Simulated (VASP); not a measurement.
# BaZrS3 (Pnma) in VASP: single point with r2SCAN

Aim: the single point of BaZrS3 with r2SCAN.

Everything below comes from runs of VASP 6.6.1. Logs are shortened: lines on timing, memory, paths and dates and some standing lists are left out, and cuts for length are marked.

### Step 1. The cell of the first run

The structure is orthorhombic, space group Pnma (No. 62). Conventional cell: a = 7.130 Å, b = 10.030 Å, c = 7.036 Å, α = 90.00°, β = 90.00°, γ = 90.00°. Within 4.4 Å of Ba (site symmetry m) lie 12 S at 3.17 to 4.26 Å and 6 Zr at 4.09 to 4.39 Å. Within 3.4 Å of Zr (site symmetry -1) lie 6 S at 2.55 to 2.56 Å. Within 3.4 Å of S (site symmetry m) lie 2 Zr at 2.55 Å and 2 Ba at 3.17 to 3.23 Å. S (site symmetry 1) has 2 Zr at 2.55 to 2.56 Å and 3 Ba at 3.18 to 3.44 Å and 8 S at 3.59 to 3.63 Å within 3.7 Å.

### Step 2. Single point, r2SCAN

File POSCAR:

```
BaZrS3
1.0
    7.1303091886      0.0000000000      0.0000000000
    0.0000000000     10.0297760402      0.0000000000
    0.0000000000      0.0000000000      7.0357836162
Ba Zr S
4 4 12
Direct
    0.0468708186      0.2500000000      0.0099048991
    0.4531291814      0.7500000000      0.5099048991
    0.5468708186      0.2500000000      0.4900951009
    0.9531291814      0.7500000000      0.9900951009
    0.0000000000      0.0000000000      0.5000000000
    0.5000000000      0.0000000000      0.0000000000
    0.5000000000      0.5000000000      0.0000000000
    0.0000000000      0.5000000000      0.5000000000
    0.9941874504      0.2500000000      0.5629070195
    0.5058125496      0.7500000000      0.0629070195
    0.4941874504      0.2500000000      0.9370929805
    0.0058125496      0.7500000000      0.4370929805
    0.2113102561      0.9671303266      0.7886375955
    0.2886897439      0.0328696734      0.2886375955
    0.7113102561      0.5328696734      0.7113624045
    0.7886897439      0.4671303266      0.2113624045
    0.7886897439      0.0328696734      0.2113624045
    0.7113102561      0.9671303266      0.7113624045
    0.2886897439      0.4671303266      0.2886375955
    0.2113102561      0.5328696734      0.7886375955
```

File INCAR.step1:

```
PREC     = Accurate       # precision mode
ENCUT    = 550            # plane-wave cutoff, eV
ISMEAR   = 0              # smearing method
SIGMA    = 0.01           # smearing width, eV
LREAL    = False          # projectors in reciprocal space
LASPH    = True           # aspherical terms in the spheres
NELM     = 120            # most SCF steps
NBANDS   = 96             # bands
GGA      = PE             # functional
ALGO     = Normal         # electronic algorithm
EDIFF    = 1E-5           # SCF threshold, eV
LWAVE    = True           # write WAVECAR
LCHARG   = False          # write CHGCAR
GGA_COMPAT= False        
KPAR     = 4
```

File INCAR.step2:

```
PREC     = Accurate       # precision mode
ENCUT    = 550            # plane-wave cutoff, eV
EDIFF    = 1E-6           # SCF threshold, eV
ISMEAR   = 0              # smearing method
SIGMA    = 0.01           # smearing width, eV
LREAL    = False          # projectors in reciprocal space
LASPH    = True           # aspherical terms in the spheres
NELM     = 120            # most SCF steps
ALGO     = Normal         # electronic algorithm
ISIF     = 2              # what is computed and relaxed
LWAVE    = False          # write WAVECAR
LCHARG   = False          # write CHGCAR
METAGGA  = R2SCAN         # meta-GGA
LMIXTAU  = True         
NBANDS   = 96             # bands
ISTART   = 1            
GGA_COMPAT= False        
KPAR     = 4
```

File KPOINTS:

```
regular mesh
0
Gamma
  4 4 4
```

Potentials or basis: VASP PAW PBE potentials, release 64 (Ba_sv, Zr_sv, S).

The run is started by

```
> cat potpaw_PBE.64/Ba_sv/POTCAR potpaw_PBE.64/Zr_sv/POTCAR potpaw_PBE.64/S/POTCAR > POTCAR
> cp INCAR.step1 INCAR
> mpirun -np 4 vasp_std > vasp.out
> cp INCAR.step2 INCAR
> mpirun -np 4 vasp_std > vasp.out
```

OUTCAR:

```text
PREC = Accurate
   ENCUT = 550
   EDIFF = 1E-6
   ISMEAR = 0
   LREAL = False
   LASPH = True
   NELM = 120
   ISIF = 2
   METAGGA = R2SCAN
   ISTART = 1

 ion  position               nearest neighbor table
   1  0.047  0.250  0.010-   9 3.17  16 3.18  17 3.18  11 3.23  14 3.40  19 3.40  13 3.44  20 3.44
                             6 4.09   7 4.09   5 4.28   8 4.28
   2  0.453  0.750  0.510-  10 3.17  15 3.18  18 3.18  12 3.23  13 3.40  20 3.40  19 3.44  14 3.44
                             5 4.09   8 4.09   7 4.28   6 4.28
   3  0.547  0.250  0.490-  11 3.17  14 3.18  19 3.18   9 3.23  17 3.40  16 3.40  18 3.44  15 3.44
                             5 4.09   8 4.09   7 4.28   6 4.28
   4  0.953  0.750  0.990-  12 3.17  13 3.18  20 3.18  10 3.23  18 3.40  15 3.40  16 3.44  17 3.44
                             6 4.09   7 4.09   5 4.28   8 4.28
   5  0.000  0.000  0.500-   9 2.55  12 2.55  13 2.55  17 2.55  14 2.56  18 2.56   2 4.09   3 4.09
                             1 4.28   4 4.28
   6  0.500  0.000  0.000-  10 2.55  11 2.55  14 2.55  18 2.55  17 2.56  13 2.56   1 4.09   4 4.09
                             3 4.28   2 4.28
   7  0.500  0.500  0.000-  10 2.55  11 2.55  15 2.55  19 2.55  16 2.56  20 2.56   1 4.09   4 4.09
                             3 4.28   2 4.28
   8  0.000  0.500  0.500-   9 2.55  12 2.55  16 2.55  20 2.55  19 2.56  15 2.56   2 4.09   3 4.09
                             1 4.28   4 4.28
   9  0.994  0.250  0.563-   5 2.55   8 2.55   1 3.17   3 3.23
  10  0.506  0.750  0.063-   6 2.55   7 2.55   2 3.17   4 3.23
  11  0.494  0.250  0.937-   6 2.55   7 2.55   3 3.17   1 3.23
  12  0.006  0.750  0.437-   5 2.55   8 2.55   4 3.17   2 3.23
  13  0.211  0.967  0.789-   5 2.55   6 2.56   4 3.18   2 3.40   1 3.44
  14  0.289  0.033  0.289-   6 2.55   5 2.56   3 3.18   1 3.40   2 3.44
  15  0.711  0.533  0.711-   7 2.55   8 2.56   2 3.18   4 3.40   3 3.44
  16  0.789  0.467  0.211-   8 2.55   7 2.56   1 3.18   3 3.40   4 3.44
  17  0.789  0.033  0.211-   5 2.55   6 2.56   1 3.18   3 3.40   4 3.44
  18  0.711  0.967  0.711-   6 2.55   5 2.56   2 3.18   4 3.40   3 3.44
  19  0.289  0.467  0.289-   7 2.55   8 2.56   3 3.18   1 3.40   2 3.44
  20  0.211  0.533  0.789-   8 2.55   7 2.56   4 3.18   2 3.40   1 3.44

  LATTYP: Found a simple orthorhombic cell.
 ALAT       =     7.0357836162
 B/A-ratio  =     1.0134349743
 C/A-ratio  =     1.4255378771

  Lattice vectors:

 A1 = (   0.0000000000,   0.0000000000,   7.0357836162)
 A2 = (   7.1303091886,   0.0000000000,   0.0000000000)
 A3 = (   0.0000000000,  10.0297760402,   0.0000000000)

Analysis of symmetry for initial positions (statically):
=====================================================================
 Subroutine PRICEL returns:
 Original cell was already a primitive cell.

 Routine SETGRP: Setting up the symmetry group for a
[... 170 lines left out ...]
   NUPDOWN=      -1.0000    fix difference up-down
   EMIN   =  10.00;   EMAX   =-10.00  energy-range for DOS
   EFERMI =   0.00;   METHOD = LEGACY
   ISMEAR =     0;   SIGMA  =   0.01  broadening in eV -4-tet -1-fermi 0-gaus
   EFERMI_NEDOS =   21; number of points for ismear=-14 and -15
   IALGO  =     38    algorithm
   IMIX   =      4    mixing-type and parameters
     AMIX     =   0.40;   BMIX     =  1.00
     AMIX_MAG =   1.60;   BMIX_MAG =  1.00
  volume/ion in A,a.u.               =      25.16       169.78
  Fermi-wavevector in a.u.,A,eV,Ry     =   1.117405  2.111590 16.988167  1.248595
  Thomas-Fermi vector in A             =   2.254028
   LORBIT       =      0    0 simple, 1 ext, 2 COOP (PROOUT), +10 PAW based schemes
   METAGGA = R2SCAN    functional components
   LHFCALC =     F    Hartree Fock is set to
   AEXX    =    0.0000 exact exchange contribution
   IVDW    =     0    specifies the selected vdW correction
   LEPSILON=     F    determine dielectric tensor
   LRPA    =     F    only Hartree local field effects (RPA)
 non-spin polarized calculation
 Gauss-broadening in eV      SIGMA  =   0.01
  energy-cutoff  :      550.00
  volume of cell :      503.17
 maximum number of plane-waves:     14771
 NGX is ok and might be reduce to    56
   NGX = 27   NGY = 39   NGZ = 27

 number of electron     160.0000008 magnetization

 Free energy of the ion-electron system (eV)
  ---------------------------------------------------
  ext. energy  EPLUGINS =         0.00000000
  ---------------------------------------------------
  free energy    TOTEN  =      -335.28020948 eV

  energy without entropy =     -335.28020948  energy(sigma->0) =     -335.28020948

 E-fermi :   3.5467     XC(G=0):  -9.9597

 val. band max:        3.4682885289   @ k =   0.0000   0.0000   0.0000
 cond. band min:       4.8286521576   @ k =   0.0000   0.0000   0.0000
 fundamental gap:      1.3603636287
 Fermi energy:         3.5467418192

 k-point     1 :       0.0000    0.0000    0.0000
  band No.  band energies     occupation
      1     -47.1092      2.00000
      2     -47.1090      2.00000
      3     -47.1088      2.00000
      4     -47.1085      2.00000
      5     -24.4437      2.00000
      6     -24.4418      2.00000
[... 2269 lines left out ...]
     91       7.0749      0.00000
     92       7.0749      0.00000

 [... further k-points ...]

 [bands above 92 left out]

------------------------ aborting loop because EDIFF is reached ----------------------------------------

  FORCE on cell =-STRESS in cart. coord.  units (eV):
  Direction    XX          YY          ZZ          XY          YZ          ZX
  --------------------------------------------------------------------------------------
  -------------------------------------------------------------------------------------
  Total        0.9939731      0.8289430      1.0793673      0.0000000      0.0000000      0.0000000
  in kB        3.1649958      2.6395093      3.4369068      0.0000000      0.0000000      0.0000000
  external PRESSURE =       3.0804706 kB  Pullay stress =       0.0000000 kB

 VOLUME and BASIS-vectors are now :
 -----------------------------------------------------------------------------
  energy-cutoff  :      550.00
  volume of cell :      503.17
      direct lattice vectors                 reciprocal lattice vectors
     7.130309189  0.000000000  0.000000000     0.140246373  0.000000000  0.000000000
     0.000000000 10.029776040  0.000000000     0.000000000  0.099703124  0.000000000
     0.000000000  0.000000000  7.035783616     0.000000000  0.000000000  0.142130579

 POSITION                                       TOTAL-FORCE (eV/Angst)
 -----------------------------------------------------------------------------------
      0.33420      2.50744      0.06969        -0.013093     -0.000000      0.005608
      3.23095      7.52233      3.58758         0.013093     -0.000000      0.005608
      3.89936      2.50744      3.44820        -0.013093     -0.000000     -0.005608
      6.79611      7.52233      6.96609         0.013093     -0.000000     -0.005608
      0.00000      0.00000      3.51789        -0.000000     -0.000000      0.000000
      3.56515      0.00000      0.00000        -0.000000     -0.000000      0.000000
[... 12 lines left out ...]
      2.05845      4.68521      2.03079        -0.019962      0.020522     -0.011108
      1.50671      5.34456      5.54868         0.019962     -0.020522     -0.011108
 -----------------------------------------------------------------------------------
    total drift:                               -0.000000     -0.000000      0.000000

  FREE ENERGIE OF THE ION-ELECTRON SYSTEM (eV)
  ---------------------------------------------------
  free  energy   TOTEN  =      -335.2802094761 eV

  energy  without entropy=     -335.2802094761  energy(sigma->0) =     -335.28020948
```

OUTCAR.step1:

```text
PREC = Accurate
   ENCUT = 550
   ISMEAR = 0
   LREAL = False
   LASPH = True
[... 2574 lines left out ...]
      0.00000      0.00000      3.51789         0.000000     -0.000000      0.000000
      3.56515      0.00000      0.00000         0.000000     -0.000000      0.000000
[... 12 lines left out ...]
      2.05845      4.68521      2.03079        -0.008068      0.001250     -0.003034
      1.50671      5.34456      5.54868         0.008068     -0.001250     -0.003034
 -----------------------------------------------------------------------------------
    total drift:                               -0.000000     -0.000000      0.000000

  FREE ENERGIE OF THE ION-ELECTRON SYSTEM (eV)
  ---------------------------------------------------
  free  energy   TOTEN  =      -127.8585467222 eV

  energy  without entropy=     -127.8585467222  energy(sigma->0) =     -127.85854672
```

Wall time 47 min (4 MPI ranks of Intel Xeon Platinum 8488C (Sapphire Rapids), shared host); peak memory 1.3 GiB.

What came out:

```
Free energy            : -335.2802 eV
Pressure               : 0.3 GPa
Largest force          : 0.041 eV/Å
Band gap on the k mesh : 1.36 eV
```

Forces on the atoms (eV/Å):
```
Ba  -0.013  0.000  0.006
Ba   0.013  0.000  0.006
Ba  -0.013  0.000 -0.006
Ba   0.013  0.000 -0.006
Zr   0.000  0.000  0.000
Zr   0.000  0.000  0.000
Zr   0.000  0.000  0.000
Zr   0.000  0.000  0.000
S    0.025  0.000 -0.032
S   -0.025  0.000 -0.032
S    0.025  0.000  0.032
S   -0.025  0.000  0.032
S    0.020  0.021 -0.011
S   -0.020 -0.021 -0.011
S    0.020 -0.021  0.011
S   -0.020  0.021  0.011
S   -0.020 -0.021  0.011
S    0.020  0.021  0.011
S   -0.020  0.021 -0.011
S    0.020 -0.021 -0.011
```

Levels at points of the mesh, in eV from the valence-band top:
```
           k point  band 77  band 78  band 79  band 80  band 81  band 82  band 83  band 84
(0.00, 0.00, 0.00)    -0.10    -0.05    -0.03     0.00     1.36     1.43     1.50     1.63
(0.50, 0.00, 0.00)    -0.49    -0.49    -0.20    -0.20     2.38     2.38     2.52     2.52
(0.00, 0.50, 0.00)    -0.26    -0.26    -0.17    -0.17     1.53     1.53     2.38     2.38
(0.50, 0.50, 0.00)    -0.31    -0.31    -0.31    -0.31     2.78     2.78     2.78     2.78
(0.00, 0.00, 0.50)    -0.44    -0.44    -0.26    -0.26     2.42     2.42     2.52     2.52
(0.50, 0.00, 0.50)    -0.37    -0.37    -0.01    -0.01     1.49     1.49     2.80     2.80
(0.00, 0.50, 0.50)    -0.35    -0.35    -0.27    -0.27     2.72     2.72     2.75     2.75
(0.50, 0.50, 0.50)    -0.33    -0.33    -0.33    -0.33     2.51     2.51     2.51     2.51
```

Caveat: the PAW data sets were made with another functional, which shifts forces and pressure a little; spin-orbit coupling is left out, which moves the levels of the heavy elements.
